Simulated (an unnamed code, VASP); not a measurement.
MnSb: VASP beside the unnamed code

```
Mn Sb
1.0
     0.00000    3.10029    3.10029
     3.10029    0.00000    3.10029
     3.10029    3.10029    0.00000
Mn Sb
1 1
Direct
  0.00000 0.00000 0.00000
  0.25000 0.25000 0.25000
```

Alike in both runs: task single point; functional r2SCAN; dispersion D3(BJ); k mesh 10 × 10 × 10; collinear spin.

```csv
,VASP,unnamed code
version,VASP 6.6.1,unnamed code
potentials or method,"VASP PAW PBE potentials, release 64 (Mn_pv, Sb)","scalar-relativistic, plane waves, PAW"
plane-wave cutoff (eV),520,500
occupations,"methfessel-paxton of order 1, width 0.05 eV","cold, width 0.05 eV"
valence electrons in the cell,18,30
```

|  | VASP | unnamed code | unnamed code less VASP |
| --- | --- | --- | --- |
| pressure (GPa) | -0.9 | -0.9 | -0.07 |
| net moment per atom (μB) | 2.00 | 2.00 | 0.000 |
| size of the moment on the site where the two differ most (μB) | 0.28 | 0.24 | -0.045 |

VASP's potentials were made for PBE, not for r2SCAN. Site moments also hang on the region over which each program counts them. VASP's potentials hold 18 valence electrons a cell and the unnamed code's 30, so a difference there can come from the potentials and not from the codes. The unnamed code's warnings: dispersion damping borrowed, stability check not made.

Neither program's run includes spin-orbit coupling.

Time and hardware:

- unnamed code: 22 s of wall time on 2 threads of an Arm Neoverse V2, started by `dft run input.yaml --threads 2 --pin off --max-ram 2662MiB --backend cpu --events-out ev --progress --plain --runs-dir out`.

Each run was timed once on a host shared with other jobs, which can slow it. A time includes anything else that the run computed. The unnamed code was a development build.
